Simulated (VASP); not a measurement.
# InSb (lda) (Imm2) in VASP: relaxation of the atoms with LDA

Aim: the relaxation of the atoms of InSb (lda) with LDA.

All numbers are computed with VASP 6.6.1; they aren't measurements. Logs are shortened: lines on timing, memory, paths and dates and some standing lists are left out, and cuts for length are marked.

### Step 1. The cell of the first run

Symmetry: Imm2, No. 44, orthorhombic system. The conventional cell has a = 4.531 Å, b = 4.607 Å, c = 6.515 Å, α = 90.00°, β = 90.00°, γ = 90.00°. Within 3.7 Å of In (site symmetry mm2) lie 4 Sb at 2.80 to 2.81 Å. Sb (site symmetry mm2) has 4 In at 2.80 to 2.81 Å within 3.7 Å.

### Step 2. Relaxation of the atoms, LDA (strained cell)

The input, INCAR:

```
SYSTEM = InSb
ALGO     = Normal         ! electronic algorithm
EDIFF    = 1E-7           ! SCF threshold, eV
EDIFFG   = -0.002         ! ionic threshold
ENCUT    = 450            ! plane-wave cutoff, eV
GGA_COMPAT= .False.      
IBRION   = 2              ! ionic algorithm
ISIF     = 2              ! what is computed and relaxed
ISMEAR   = 0              ! smearing method
LASPH    = .True.         ! aspherical terms in the spheres
LCHARG   = .False.        ! write CHGCAR
LREAL    = .False.        ! projectors in reciprocal space
LWAVE    = .False.        ! write WAVECAR
NELM     = 120            ! most SCF steps
NELMIN   = 4            
NSW      = 60             ! ionic steps
PREC     = Accurate       ! precision mode
SIGMA    = 0.1            ! smearing width, eV
```

The input, KPOINTS:

```
k-points
0
Gamma
  10 10 10
  0 0 0
```

The input, POSCAR:

```
InSb
1.0
   -0.0267981664      3.2305903478      3.2573885142
    3.2305903478     -0.0267981664      3.2573885142
    3.2037921814      3.2037921814      0.0000000000
In Sb
1 1
Direct
   -0.0013162639     -0.0013162639      0.0013162639
    0.2513162639      0.2513162639      0.2486837361
```

Potentials or basis: VASP PAW LDA potentials, release 64 (In_d, Sb).

Run with:

```bash
cat potpaw_LDA.64/In_d/POTCAR potpaw_LDA.64/Sb/POTCAR > POTCAR
mpirun -np 1 vasp_std > vasp.out
```

OUTCAR:

```text
SYSTEM = InSb
   EDIFF = 1E-7
   EDIFFG = -0.002
   ENCUT = 450
   IBRION = 2
   ISIF = 2
   ISMEAR = 0
   LASPH = .True.
   LREAL = .False.
   NELM = 120
   NELMIN = 4
   NSW = 60
   PREC = Accurate

 ion  position               nearest neighbor table
   1  0.999  0.999  0.001-   2 2.80   2 2.80   2 2.81   2 2.81
   2  0.251  0.251  0.249-   1 2.80   1 2.80   1 2.81   1 2.81

  LATTYP: Found a body centered orthorhombic cell.
 ALAT       =     4.5308463540
 B/A-ratio  =     1.0167290292
 C/A-ratio  =     1.4378719823

  Lattice vectors:

 A1 = (   0.0267981664,  -3.2305903478,  -3.2573885142)
 A2 = (  -0.0267981664,   3.2305903478,  -3.2573885142)
 A3 = (   3.2305903478,  -0.0267981664,   3.2573885142)

Analysis of symmetry for initial positions (statically):
=====================================================================
 Subroutine PRICEL returns:
 Original cell was already a primitive cell.

 Routine SETGRP: Setting up the symmetry group for a
 body centered orthorhombic supercell.

 Subroutine GETGRP returns: Found  4 space group operations
 (whereof  4 operations were pure point group operations)
 out of a pool of  8 trial point group operations.

The static configuration has the point symmetry C_2v.

Analysis of symmetry for dynamics (positions and initial velocities):
=====================================================================
 Subroutine PRICEL returns:
 Original cell was already a primitive cell.

 Routine SETGRP: Setting up the symmetry group for a
 body centered orthorhombic supercell.

 Subroutine GETGRP returns: Found  4 space group operations
 (whereof  4 operations were pure point group operations)
 out of a pool of  8 trial point group operations.

The dynamic configuration has the point symmetry C_2v.

 Subroutine INISYM returns: Found  4 space group operations
 (whereof  4 operations are pure point group operations),
 and found     1 'primitive' translations

----------------------------------------------------------------------------------------

                                     Primitive cell

  volume of cell :      67.9882

  direct lattice vectors                    reciprocal lattice vectors
    -0.026798166  3.230590348  3.257388514    -0.153497195  0.153497195  0.153497195
     3.230590348 -0.026798166  3.257388514     0.153497195 -0.153497195  0.153497195
     3.203792181  3.203792181  0.000000000     0.156065054  0.156065054 -0.153497195

  length of vectors
     4.587811250  4.587811250  4.530846354     0.265864941  0.265864941  0.268838225

  position of ions in fractional coordinates (direct lattice)
     0.998683736  0.998683736  0.001316264
     0.251316264  0.251316264  0.248683736

  ion indices of the primitive-cell ions
   primitive index   ion index
                 1           1
                 2           2

----------------------------------------------------------------------------------------

 KPOINTS: k-points

Automatic generation of k-mesh.
 Grid dimensions read from file:
 generate k-points for:   10   10   10

 Generating k-lattice:

  Cartesian coordinates                     Fractional coordinates (reciprocal lattice)
    -0.015349720  0.015349720  0.015349720     0.100000000 -0.000000000  0.000000000
     0.015349720 -0.015349720  0.015349720    -0.000000000  0.100000000  0.000000000
     0.015606505  0.015606505 -0.015349720     0.000000000  0.000000000  0.100000000

  Length of vectors
     0.026586494  0.026586494  0.026883822

  Shift w.r.t. Gamma in fractional coordinates (k-lattice)
[... 61 lines left out ...]
   TEBEG  =    0.0;   TEEND  =   0.0 temperature during run
   PSTRESS=    0.0 pullay stress
   NELECT =      18.0000    total number of electrons
   NUPDOWN=      -1.0000    fix difference up-down
   EMIN   =  10.00;   EMAX   =-10.00  energy-range for DOS
   EFERMI =   0.00;   METHOD = LEGACY
   ISMEAR =     0;   SIGMA  =   0.10  broadening in eV -4-tet -1-fermi 0-gaus
   EFERMI_NEDOS =   21; number of points for ismear=-14 and -15
   IALGO  =     38    algorithm
   IMIX   =      4    mixing-type and parameters
     AMIX     =   0.40;   BMIX     =  1.00
     AMIX_MAG =   1.60;   BMIX_MAG =  1.00
  volume/ion in A,a.u.               =      33.99       229.40
  Fermi-wavevector in a.u.,A,eV,Ry     =   1.051206  1.986491 15.034902  1.105034
  Thomas-Fermi vector in A             =   2.186240
   LORBIT       =      0    0 simple, 1 ext, 2 COOP (PROOUT), +10 PAW based schemes
   GGA     = CA    functional components
   LHFCALC =     F    Hartree Fock is set to
   AEXX    =    0.0000 exact exchange contribution
   IVDW    =     0    specifies the selected vdW correction
   LEPSILON=     F    determine dielectric tensor
   LRPA    =     F    only Hartree local field effects (RPA)
 conjugate gradient relaxation of ions
 non-spin polarized calculation
 Gauss-broadening in eV      SIGMA  =   0.10
  energy-cutoff  :      450.00
  volume of cell :       67.99
 maximum number of plane-waves:      1486
   NGX = 15   NGY = 15   NGZ = 15

--------------------------------------- Ionic step        1  -------------------------------------------

 number of electron      18.0000006 magnetization

 Free energy of the ion-electron system (eV)
  ---------------------------------------------------
  ext. energy  EPLUGINS =         0.00000000
  ---------------------------------------------------
  free energy    TOTEN  =        -8.21286747 eV

  energy without entropy =       -8.21269259  energy(sigma->0) =       -8.21278003

------------------------ aborting loop because EDIFF is reached ----------------------------------------

  FORCE on cell =-STRESS in cart. coord.  units (eV):
  Direction    XX          YY          ZZ          XY          YZ          ZX
  --------------------------------------------------------------------------------------
  -------------------------------------------------------------------------------------
  Total       -0.1793054     -0.1793054     -0.2849789      0.2108635      0.0000000      0.0000000
  in kB       -4.2254252     -4.2254252     -6.7156772      4.9691096      0.0000000      0.0000000
  external PRESSURE =      -5.0555092 kB  Pullay stress =       0.0000000 kB

 VOLUME and BASIS-vectors are now :
 -----------------------------------------------------------------------------
  energy-cutoff  :      450.00
  volume of cell :       67.99
      direct lattice vectors                 reciprocal lattice vectors
    -0.026798166  3.230590348  3.257388514    -0.153497195  0.153497195  0.153497195
     3.230590348 -0.026798166  3.257388514     0.153497195 -0.153497195  0.153497195
     3.203792181  3.203792181  0.000000000     0.156065054  0.156065054 -0.153497195

 POSITION                                       TOTAL-FORCE (eV/Angst)
 -----------------------------------------------------------------------------------
      3.20379      3.20379      6.50620        -0.000000     -0.000000     -0.006141
      1.60190      1.60190      1.63727         0.000000      0.000000      0.006141
 -----------------------------------------------------------------------------------
    total drift:                                0.000000      0.000000      0.000755

  FREE ENERGIE OF THE ION-ELECTRON SYSTEM (eV)
  ---------------------------------------------------
  free  energy   TOTEN  =        -8.2128674739 eV

  energy  without entropy=       -8.2126925864  energy(sigma->0) =       -8.21278003

--------------------------------------- Ionic step        2  -------------------------------------------

 number of electron      18.0000006 magnetization

 Free energy of the ion-electron system (eV)
  ---------------------------------------------------
  ext. energy  EPLUGINS =         0.00000000
  ---------------------------------------------------
  free energy    TOTEN  =        -8.21286989 eV

  energy without entropy =       -8.21269562  energy(sigma->0) =       -8.21278276

 E-fermi :   4.9475     XC(G=0):  -8.9931

 val. band max:        4.8632037065   @ k =   0.0000   0.0000   0.0000
 cond. band min:       4.9631725168   @ k =   0.0000   0.0000   0.0000
 fundamental gap:      0.0999688103
 Fermi energy:         4.9474651957

 k-point     1 :       0.0000    0.0000    0.0000
  band No.  band energies     occupation
      1      -9.6690      2.00000
      2      -9.6678      2.00000
      3      -9.6672      2.00000
      4      -9.5812      2.00000
      5      -9.5805      2.00000
      6      -5.8826      2.00000
      7       4.5160      2.00000
      8       4.8464      1.84723
      9       4.8632      1.76660
     10       4.9632      0.82421
     11       7.7316      0.00000
     12       7.8182      0.00000
     13       7.8584      0.00000
[... 354 lines left out ...]
  band No.  band energies     occupation
      1      -9.7339      2.00000
      2      -9.6342      2.00000
      3      -9.6331      2.00000
      4      -9.5941      2.00000
      5      -9.5749      2.00000
      6      -4.5258      2.00000
      7      -0.1750      2.00000
      8       2.6762      2.00000
      9       3.0785      2.00000
     10       6.4069      0.00000
     11       7.0611      0.00000
     12      10.6533      0.00000
     13      11.2101      0.00000

 [... further k-points ...]

------------------------ aborting loop because EDIFF is reached ----------------------------------------

  FORCE on cell =-STRESS in cart. coord.  units (eV):
  Direction    XX          YY          ZZ          XY          YZ          ZX
  --------------------------------------------------------------------------------------
  -------------------------------------------------------------------------------------
  Total       -0.1758715     -0.1758715     -0.2816099      0.2065616      0.0000000      0.0000000
  in kB       -4.1445046     -4.1445046     -6.6362851      4.8677328      0.0000000      0.0000000
  external PRESSURE =      -4.9750981 kB  Pullay stress =       0.0000000 kB

 VOLUME and BASIS-vectors are now :
 -----------------------------------------------------------------------------
  energy-cutoff  :      450.00
  volume of cell :       67.99
      direct lattice vectors                 reciprocal lattice vectors
    -0.026798166  3.230590348  3.257388514    -0.153497195  0.153497195  0.153497195
     3.230590348 -0.026798166  3.257388514     0.153497195 -0.153497195  0.153497195
     3.203792181  3.203792181  0.000000000     0.156065054  0.156065054 -0.153497195

 POSITION                                       TOTAL-FORCE (eV/Angst)
 -----------------------------------------------------------------------------------
      3.20379      3.20379      6.50591        -0.000000     -0.000000     -0.001817
      1.60190      1.60190      1.63757         0.000000      0.000000      0.001817
 -----------------------------------------------------------------------------------
    total drift:                                0.000000      0.000000      0.001392

  FREE ENERGIE OF THE ION-ELECTRON SYSTEM (eV)
  ---------------------------------------------------
  free  energy   TOTEN  =        -8.2128698944 eV

  energy  without entropy=       -8.2126956240  energy(sigma->0) =       -8.21278276

 reached required accuracy - stopping structural energy minimisation
```

Wall time 2.2 min (1 thread of Intel Xeon 8259CL, shared host); peak memory 0.26 GiB.

Results:

| Quantity | Value |
| --- | --- |
| Free energy | -8.2129 eV |
| Energy gained by relaxing | 0.0 meV/atom |
| Ionic steps | 2 |
| Pressure after relaxing | -0.5 GPa |
| Band gap on the k mesh | 0.10 eV, direct |

Final structure:
```cif
data_structure
_symmetry_space_group_name_H-M 'P 1'
_symmetry_Int_Tables_number 1
_cell_length_a 4.5878
_cell_length_b 4.5878
_cell_length_c 4.5308
_cell_angle_alpha 60.410
_cell_angle_beta 60.410
_cell_angle_gamma 60.272
_cell_volume 67.99
loop_
_atom_site_label
_atom_site_type_symbol
_atom_site_fract_x
_atom_site_fract_y
_atom_site_fract_z
_atom_site_occupancy
In1 In 0.99864 0.99864 0.00136 1
Sb1 Sb 0.25136 0.25136 0.24864 1
```

Caveat: the cell differs from its parent crystal (strained cell); spin-orbit coupling is left out, which moves the levels of the heavy elements.
